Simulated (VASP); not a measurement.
Set up this calculation in VASP 6.6.1, as the native input.

```
Task                   : single point
Functional             : PBE
Potentials or basis    : VASP PAW PBE potentials, release 64 (Cd, Hg, S)
Cutoff                 : 500 eV
k mesh                 : 4 × 4 × 4
Occupations            : gaussian, width 0.01 eV
Spin                   : no spin polarisation
Dipole correction      : no
Further INCAR settings : ALGO = Normal; EDIFF = 1e-06; NBANDS = 26
```

The structure of CdHgS2 lies in POSCAR:

```
CdHgS2
1.0
    2.0893007421      1.2062583459      6.8025831709
   -2.0893007421      1.2062583459      6.8025831709
    0.0000000000     -2.4125166917      6.8025831709
Cd Hg S
1 1 2
Direct
    1.0006510930      0.0006510930      0.0006510930
    0.4996895807      0.4996895807      0.4996895807
    0.3739237543      0.3739237543      0.3739237543
    0.8757355719      0.8757355719      0.8757355719
```

One way to write it, as run:

INCAR

```
PREC = Accurate
ENCUT = 500
EDIFF = 1E-6
ISMEAR = 0
SIGMA = 0.01
LREAL = False
LASPH = True
NELM = 120
ALGO = Normal
ISIF = 2
LWAVE = False
LCHARG = True
GGA = PE
LELF = True
LVHAR = True
NBANDS = 26
GGA_COMPAT = False
```

KPOINTS

```
regular mesh
0
Gamma
  4 4 4
```

Potentials or basis: VASP PAW PBE potentials, release 64 (Cd, Hg, S).

The run is started by

```sh
$ cat potpaw_PBE.64/Cd/POTCAR potpaw_PBE.64/Hg/POTCAR potpaw_PBE.64/S/POTCAR > POTCAR
$ mpirun -np 1 vasp_std > vasp.out
```

It gave:

- Pressure: 1.9 GPa
- Largest force: 0.039 eV/Å
- Band gap on the k mesh: 0.17 eV, direct

Caveat: the k points lie up to 0.44 Å⁻¹ apart; spin-orbit coupling is left out, which moves the levels of the heavy elements.

It took 3.1 min on 1 thread of Intel Xeon 8259CL, on a shared host, peak memory 0.39 GiB.
